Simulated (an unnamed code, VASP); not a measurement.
**One calculation of GaP, two programs**

Contents of INCAR:

```
SYSTEM = GaP
ALGO     = Normal         ! electronic algorithm
EDIFF    = 1E-6           ! SCF threshold, eV
ENCUT    = 500            ! plane-wave cutoff, eV
GGA      = CA             ! functional
GGA_COMPAT= .FALSE.      
ISIF     = 2              ! what is computed and relaxed
ISMEAR   = 0              ! smearing method
LASPH    = .TRUE.         ! aspherical terms in the spheres
LCHARG   = .TRUE.         ! write CHGCAR
LELF     = .TRUE.         ! ELF
LREAL    = .FALSE.        ! projectors in reciprocal space
LVHAR    = .TRUE.       
LWAVE    = .FALSE.        ! write WAVECAR
NBANDS   = 16             ! bands
NELM     = 120            ! most SCF steps
PREC     = Accurate       ! precision mode
SIGMA    = 0.1            ! smearing width, eV
```

The input KPOINTS:

```
k-points
0
G
  6 6 6
  0 0 0
```

POSCAR

```
GaP
1.0
    0.0000000000      2.7258124900      2.7258124900
    2.7258124900      0.0000000000      2.7258124900
    2.7258124900      2.7258124900      0.0000000000
Ga P
1 1
Direct
    0.0000000000      0.0000000000      0.0000000000
    0.7500000000      0.7500000000      0.7500000000
```

Input for the unnamed code:

```yaml
crystal:
  lattice:
    - [0.0, 2.72581249, 2.72581249]
    - [2.72581249, 0.0, 2.72581249]
    - [2.72581249, 2.72581249, 0.0]
  atoms:
    - { symbol: Ga, position: [0.0, 0.0, 0.0] }
    - { symbol: P, position: [0.75, 0.75, 0.75] }
basis:
  ecutwfc: 420
kpoints:
  mp_grid: { grid: [6, 6, 6] }
hamiltonian:
  xc: lda
  pseudopotentials: { kind: paw, paw: { folder: soft_1 } }
scf:
  occupations: { method: gaussian, width: 0.1 }
output:
  forces: true
  stress: true
  eigenvalues: true
```

Alike in both runs: task single point; functional LDA; k mesh 6 × 6 × 6; occupations gaussian, width 0.1 eV; no spin polarisation.

```csv
,VASP,unnamed code
version,VASP 6.6.1,unnamed code
potentials or method,"VASP PAW LDA potentials, release 64 (Ga_d, P), cutoff 500 eV","scalar-relativistic, plane waves, PAW"
valence electrons in the cell,18,18
```

The unnamed code gave:

* gap on the k mesh at the Fermi level (eV): 1.49
* least direct gap on the mesh (eV): 1.60
* pressure (GPa): -2.8

Problem. Which values does VASP return?

Solution. gap on the k mesh at the Fermi level (eV): 1.49; least direct gap on the mesh (eV): 1.63; pressure (GPa): -2.7.

LDA's correlation is that of Perdew and Zunger in VASP and of Perdew and Wang (1992) in the unnamed code.

Time and hardware:

- unnamed code: 0.41 s of wall time on 4 threads of an Intel Xeon Platinum 8488C (Sapphire Rapids), started by `dft run input.yaml --threads 4 --pin off --max-ram 10240MiB --backend cpu --events-out ev --progress --plain --runs-dir out`.

Each time is that of a single run on a shared host, so it is rough. A time includes anything else that the run computed. The unnamed code was a development build.
